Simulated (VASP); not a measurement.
# Al (Im-3m) in VASP: equation of state with PBEsol

Aim: the equation of state of Al with PBEsol.

All numbers are computed with VASP 6.6.1; they aren't measurements. Logs are shortened: lines on timing, memory, paths and dates and some standing lists are left out, and cuts for length are marked.

### 1 The cell of the first run

It takes space group Im-3m (No. 229, cubic). Conventional cell: a = 3.182 Å, b = 3.182 Å, c = 3.182 Å, α = 90.00°, β = 90.00°, γ = 90.00°. Al (site symmetry m-3m) has 14 Al at 2.76 to 3.18 Å within 3.6 Å.

This isn't the form of Al at room conditions, which is fcc.

### 2 Equation of state, PBEsol

POSCAR.step1 reads:

```
Al
1.0
   -1.5419738264      1.5419738264      1.5419738264
    1.5419738264     -1.5419738264      1.5419738264
    1.5419738264      1.5419738264     -1.5419738264
Al
1
Direct
    0.0000000000      0.0000000000      0.0000000000
```

POSCAR.step2 reads:

```
Al
1.0
   -1.5587357247      1.5587357247      1.5587357247
    1.5587357247     -1.5587357247      1.5587357247
    1.5587357247      1.5587357247     -1.5587357247
Al
1
Direct
    0.0000000000      0.0000000000      0.0000000000
```

POSCAR.step3 reads:

```
Al
1.0
   -1.5751446750      1.5751446750      1.5751446750
    1.5751446750     -1.5751446750      1.5751446750
    1.5751446750      1.5751446750     -1.5751446750
Al
1
Direct
    0.0000000000      0.0000000000      0.0000000000
```

POSCAR.step4 reads:

```
Al
1.0
   -1.5912186900      1.5912186900      1.5912186900
    1.5912186900     -1.5912186900      1.5912186900
    1.5912186900      1.5912186900     -1.5912186900
Al
1
Direct
    0.0000000000      0.0000000000      0.0000000000
```

POSCAR.step5 reads:

```
Al
1.0
   -1.6069743552      1.6069743552      1.6069743552
    1.6069743552     -1.6069743552      1.6069743552
    1.6069743552      1.6069743552     -1.6069743552
Al
1
Direct
    0.0000000000      0.0000000000      0.0000000000
```

POSCAR.step6 reads:

```
Al
1.0
   -1.6224269796      1.6224269796      1.6224269796
    1.6224269796     -1.6224269796      1.6224269796
    1.6224269796      1.6224269796     -1.6224269796
Al
1
Direct
    0.0000000000      0.0000000000      0.0000000000
```

POSCAR.step7 reads:

```
Al
1.0
   -1.6375907275      1.6375907275      1.6375907275
    1.6375907275     -1.6375907275      1.6375907275
    1.6375907275      1.6375907275     -1.6375907275
Al
1
Direct
    0.0000000000      0.0000000000      0.0000000000
```

INCAR reads:

```
GGA = PS
ISMEAR = 1
SIGMA = 0.05
LWAVE = F
LCHARG = F
ISIF = 2
NSW = 0
PREC = Accurate
LASPH = T
LREAL = F
ALGO = Normal
EDIFF = 1E-7
NELM = 120
GGA_COMPAT = F
ENCUT = 600
```

KPOINTS reads:

```
Automatic mesh
0
Gamma
  23 23 23
  0 0 0
```

Potentials or basis: VASP PAW PBE potentials, release 64 (Al).

Command:

```
> cat potpaw_PBE.64/Al/POTCAR > POTCAR
> cp POSCAR.step1 POSCAR
> mpirun -np 1 vasp_std > vasp.out
> cp POSCAR.step2 POSCAR
> mpirun -np 1 vasp_std > vasp.out
> cp POSCAR.step3 POSCAR
> mpirun -np 1 vasp_std > vasp.out
> cp POSCAR.step4 POSCAR
> mpirun -np 1 vasp_std > vasp.out
> cp POSCAR.step5 POSCAR
> mpirun -np 1 vasp_std > vasp.out
> cp POSCAR.step6 POSCAR
> mpirun -np 1 vasp_std > vasp.out
> cp POSCAR.step7 POSCAR
> mpirun -np 1 vasp_std > vasp.out
```

OUTCAR:

```text
GGA = PS
   ISMEAR = 1
   ISIF = 2
   NSW = 0
   PREC = Accurate
   LASPH = T
   LREAL = F
   EDIFF = 1E-7
   NELM = 120
   ENCUT = 600

 ion  position               nearest neighbor table
   1  0.000  0.000  0.000-

  LATTYP: Found a body centered cubic cell.
 ALAT       =     3.2751814550

  Lattice vectors:

 A1 = (  -1.6375907275,   1.6375907275,   1.6375907275)
 A2 = (   1.6375907275,  -1.6375907275,   1.6375907275)
 A3 = (   1.6375907275,   1.6375907275,  -1.6375907275)

Analysis of symmetry for initial positions (statically):
=====================================================================
 Subroutine PRICEL returns:
 Original cell was already a primitive cell.

 Routine SETGRP: Setting up the symmetry group for a
 body centered cubic supercell.

 Subroutine GETGRP returns: Found 48 space group operations
 (whereof 48 operations were pure point group operations)
 out of a pool of 48 trial point group operations.

The static configuration has the point symmetry O_h .

Analysis of symmetry for dynamics (positions and initial velocities):
=====================================================================
 Subroutine PRICEL returns:
 Original cell was already a primitive cell.

 Routine SETGRP: Setting up the symmetry group for a
 body centered cubic supercell.

 Subroutine GETGRP returns: Found 48 space group operations
 (whereof 48 operations were pure point group operations)
 out of a pool of 48 trial point group operations.

The dynamic configuration has the point symmetry O_h .

 Subroutine INISYM returns: Found 48 space group operations
 (whereof 48 operations are pure point group operations),
 and found     1 'primitive' translations

----------------------------------------------------------------------------------------

                                     Primitive cell

  volume of cell :      17.5661

  direct lattice vectors                    reciprocal lattice vectors
    -1.637590727  1.637590727  1.637590727     0.000000000  0.305326594  0.305326594
     1.637590727 -1.637590727  1.637590727     0.305326594  0.000000000  0.305326594
     1.637590727  1.637590727 -1.637590727     0.305326594  0.305326594  0.000000000

  length of vectors
     2.836390342  2.836390342  2.836390342     0.431797011  0.431797011  0.431797011

  position of ions in fractional coordinates (direct lattice)
     0.000000000  0.000000000  0.000000000

  ion indices of the primitive-cell ions
   primitive index   ion index
                 1           1

----------------------------------------------------------------------------------------

 KPOINTS: Automatic mesh

Automatic generation of k-mesh.
 Grid dimensions read from file:
 generate k-points for:   23   23   23

 Generating k-lattice:

  Cartesian coordinates                     Fractional coordinates (reciprocal lattice)
     0.000000000  0.013275069  0.013275069     0.043478261  0.000000000  0.000000000
     0.013275069  0.000000000  0.013275069     0.000000000  0.043478261  0.000000000
     0.013275069  0.013275069  0.000000000     0.000000000  0.000000000  0.043478261

  Length of vectors
     0.018773783  0.018773783  0.018773783

  Shift w.r.t. Gamma in fractional coordinates (k-lattice)
     0.000000000  0.000000000  0.000000000

 Subroutine IBZKPT returns following result:
 ===========================================

 Found    364 irreducible k-points:

 Following reciprocal coordinates:
            Coordinates               Weight
  0.000000  0.000000  0.000000      1.000000
  0.043478  0.000000  0.000000     12.000000
  0.086957  0.000000  0.000000     12.000000
  0.130435  0.000000  0.000000     12.000000
  0.173913  0.000000  0.000000     12.000000
  0.217391  0.000000  0.000000     12.000000
[... 16 lines left out ...]
  0.478261  0.043478  0.000000     24.000000
  0.086957  0.086957  0.000000     24.000000
 [... further k-points ...]
   k-points           NKPTS =    364   k-points in BZ     NKDIM =    364   number of bands    NBANDS=      5
   number of dos      NEDOS =    301   number of ions     NIONS =      1
   total plane-waves  NPLWV =  13824
   dimension x,y,z NGX =    24 NGY =   24 NGZ =   24
   dimension x,y,z NGXF=    48 NGYF=   48 NGZF=   48
   ions per type =               1
   NGX,Y,Z   is equivalent  to a cutoff of  14.07, 14.07, 14.07 a.u.
   NGXF,Y,Z  is equivalent  to a cutoff of  28.13, 28.13, 28.13 a.u.
 SYSTEM =  unknown system
   PREC   = accura    normal or accurate (medium, high low for compatibility)
   ISTART =      0    job   : 0-new  1-cont  2-samecut
   ICHARG =      2    charge: 1-file 2-atom 10-const
   ISPIN  =      1    spin polarized calculation?
   LNONCOLLINEAR =      F non collinear calculations
   LSORBIT =      F    spin-orbit coupling
   LASPH  =      T    aspherical Exc in radial PAW
   ENCUT  =  600.0 eV  44.10 Ry    6.64 a.u.   5.66  5.66  5.66*2*pi/ulx,y,z
   NELM   =    120;   NELMIN=  2; NELMDL=  0     # of ELM steps
   EDIFF  = 0.1E-06   stopping-criterion for ELM
   LREAL  =      F    real-space projection
   EDIFFG = 0.1E-05   stopping-criterion for IOM
   NSW    =      0    number of steps for IOM
   IBRION =     -1    ionic relax: 0-MD 1-quasi-New 2-CG
   NFREE  =      0    steps in history (QN), initial steepest desc. (CG)
   ISIF   =      2    stress and relaxation
   ISYM   =      2    0-nonsym 1-usesym 2-fastsym
   POTIM  = 0.5000    time-step for ionic-motion
   TEBEG  =    0.0;   TEEND  =   0.0 temperature during run

   SCALEE = 1.0000    scale energy and forces
   PSTRESS=    0.0 pullay stress
   NELECT =       3.0000    total number of electrons
   NUPDOWN=      -1.0000    fix difference up-down
   EMIN   =  10.00;   EMAX   =-10.00  energy-range for DOS
   EFERMI =   0.00;   METHOD = LEGACY
   ISMEAR =     1;   SIGMA  =   0.05  broadening in eV -4-tet -1-fermi 0-gaus
   EFERMI_NEDOS =   21; number of points for ismear=-14 and -15
   IALGO  =     38    algorithm
   IMIX   =      4    mixing-type and parameters
     AMIX     =   0.40;   BMIX     =  1.00
     AMIX_MAG =   1.60;   BMIX_MAG =  1.00
  volume/ion in A,a.u.               =      17.57       118.54
  Fermi-wavevector in a.u.,A,eV,Ry     =   0.908287  1.716414 11.224612  0.824986
  Thomas-Fermi vector in A             =   2.032196
   LORBIT       =      0    0 simple, 1 ext, 2 COOP (PROOUT), +10 PAW based schemes
   GGA     = PS    functional components
   LHFCALC =     F    Hartree Fock is set to
   AEXX    =    0.0000 exact exchange contribution
   IVDW    =     0    specifies the selected vdW correction
   LEPSILON=     F    determine dielectric tensor
   LRPA    =     F    only Hartree local field effects (RPA)

   CSHIFT  =0.1000    complex shift for real part using Kramers Kronig

   OMEGAMAX=  -1.0    maximum frequency
 non-spin polarized calculation
 Methfessel and Paxton  Order N= 1 SIGMA  =   0.05
  energy-cutoff  :      600.00
  volume of cell :       17.57
 maximum number of plane-waves:       603
   NGX = 11   NGY = 11   NGZ = 11

 number of electron       3.0000000 magnetization

 Free energy of the ion-electron system (eV)
  ---------------------------------------------------
  ext. energy  EPLUGINS =         0.00000000
  ---------------------------------------------------
  free energy    TOTEN  =        -3.98243887 eV

  energy without entropy =       -3.98232788  energy(sigma->0) =       -3.98240187

 E-fermi :   7.3184     XC(G=0): -10.0343

 val. band max:        7.3179763617   @ k =  -0.3913  -0.4348   0.1739
 cond. band min:       7.3246091742   @ k =  -0.4348   0.4783   0.3043
 fundamental gap:      0.0066328125
 Fermi energy:         7.3184440560

 k-point     1 :       0.0000    0.0000    0.0000
  band No.  band energies     occupation
      1      -3.3867      2.00000
      2      20.1835      0.00000
      3      20.1835      0.00000
      4      20.1835      0.00000
      5      21.1014      0.00000

 k-point     2 :       0.0435    0.0000    0.0000
  band No.  band energies     occupation
      1      -3.3345      2.00000
      2      19.3287      0.00000
      3      19.5972      0.00000
      4      19.9611      0.00000
      5      20.9200      0.00000

 k-point     3 :       0.0870    0.0000    0.0000
  band No.  band energies     occupation
      1      -3.1780      2.00000
      2      17.8188      0.00000
      3      18.7898      0.00000
      4      19.4199      0.00000
      5      20.4544      0.00000

 k-point     4 :       0.1304    0.0000    0.0000
  band No.  band energies     occupation
      1      -2.9176      2.00000
      2      16.1219      0.00000
      3      18.0385      0.00000
      4      18.7548      0.00000
      5      19.8606      0.00000

 k-point     5 :       0.1739    0.0000    0.0000
  band No.  band energies     occupation
      1      -2.5538      2.00000
      2      14.3891      0.00000
      3      17.3660      0.00000
      4      18.0802      0.00000
      5      19.2505      0.00000

 k-point     6 :       0.2174    0.0000    0.0000
  band No.  band energies     occupation
      1      -2.0872      2.00000
      2      12.6842      0.00000
      3      16.7768      0.00000
      4      17.4499      0.00000
      5      18.6786      0.00000

 k-point     7 :       0.2609    0.0000    0.0000
  band No.  band energies     occupation
      1      -1.5190      2.00000
      2      11.0354      0.00000
      3      16.2721      0.00000
      4      16.8893      0.00000
      5      18.1702      0.00000

 k-point     8 :       0.3043    0.0000    0.0000
  band No.  band energies     occupation
      1      -0.8502      2.00000
      2       9.4568      0.00000
      3      15.8521      0.00000
      4      16.4117      0.00000
      5      17.7376      0.00000

 k-point     9 :       0.3478    0.0000    0.0000
  band No.  band energies     occupation
      1      -0.0820      2.00000
      2       7.9564     -0.00000
      3      15.5166      0.00000
      4      16.0243      0.00000
      5      17.3871      0.00000
[... 73 lines left out ...]
 k-point    19 :       0.3043    0.0435    0.0000
  band No.  band energies     occupation
      1      -0.4400      2.00000
      2       8.7322      0.00000
      3      14.9721      0.00000
      4      16.0343      0.00000
      5      18.0081      0.00000

 k-point    20 :       0.3478    0.0435    0.0000
  band No.  band energies     occupation
      1       0.3770      2.00000
      2       7.2735      2.02229
      3      14.6570      0.00000
      4      15.7167      0.00000
      5      17.6930      0.00000

 k-point    21 :       0.3913    0.0435    0.0000
  band No.  band energies     occupation
      1       1.2905      2.00000
      2       5.9002      2.00000
      3      14.4310      0.00000
      4      15.4893      0.00000
      5      17.4661      0.00000

 k-point    22 :       0.4348    0.0435    0.0000
  band No.  band energies     occupation
      1       2.2966      2.00000
      2       4.6177      2.00000
      3      14.2949      0.00000
      4      15.3528      0.00000
      5      17.3292      0.00000

 k-point    23 :       0.4783    0.0435    0.0000
  band No.  band energies     occupation
      1       3.2628      2.00000
      2       3.5594      2.00000
      3      14.2495      0.00000
      4      15.3072      0.00000
      5      17.2835      0.00000

 k-point    24 :       0.0870    0.0870    0.0000
  band No.  band energies     occupation
      1      -2.7616      2.00000
      2      16.1806      0.00000
      3      16.2544      0.00000
      4      18.1617      0.00000
      5      20.6899      0.00000

 [... further k-points ...]

------------------------ aborting loop because EDIFF is reached ----------------------------------------

  FORCE on cell =-STRESS in cart. coord.  units (eV):
  Direction    XX          YY          ZZ          XY          YZ          ZX
  --------------------------------------------------------------------------------------
  -------------------------------------------------------------------------------------
  Total       -0.4017107     -0.4017107     -0.4017107     -0.0000000      0.0000000     -0.0000000
  in kB      -36.6393610    -36.6393610    -36.6393610     -0.0000000      0.0000000     -0.0000000
  external PRESSURE =     -36.6393610 kB  Pullay stress =       0.0000000 kB

 VOLUME and BASIS-vectors are now :
 -----------------------------------------------------------------------------
  energy-cutoff  :      600.00
  volume of cell :       17.57
      direct lattice vectors                 reciprocal lattice vectors
    -1.637590727  1.637590727  1.637590727     0.000000000  0.305326594  0.305326594
     1.637590727 -1.637590727  1.637590727     0.305326594  0.000000000  0.305326594
     1.637590727  1.637590727 -1.637590727     0.305326594  0.305326594  0.000000000

 POSITION                                       TOTAL-FORCE (eV/Angst)
 -----------------------------------------------------------------------------------
      0.00000      0.00000      0.00000        -0.000000     -0.000000      0.000000
 -----------------------------------------------------------------------------------
    total drift:                                0.000000      0.000000      0.000000

  FREE ENERGIE OF THE ION-ELECTRON SYSTEM (eV)
  ---------------------------------------------------
  free  energy   TOTEN  =        -3.9824388694 eV

  energy  without entropy=       -3.9823278766  energy(sigma->0) =       -3.98240187
```

Wall time 2.6 min (1 thread of AMD EPYC 7R13 (Zen 3), shared host); peak memory 0.13 GiB.

What came out:

| Item | Value |
| --- | --- |
| Equilibrium volume | 16.59 Å³/atom |
| Bulk modulus | 73 GPa |
| Pressure derivative of the bulk modulus | 4.4 |

Energy against volume, from the lowest point:
| volume (Å³/atom) | energy (meV/atom) |
| --- | --- |
| 14.665 | 62.99 |
| 15.149 | 33.28 |
| 15.632 | 13.81 |
| 16.116 | 3.15 |
| 16.599 | 0.00 |
| 17.083 | 3.23 |
| 17.566 | 11.85 |

Caveat: the PAW data sets were made with another functional, which shifts forces and pressure a little.
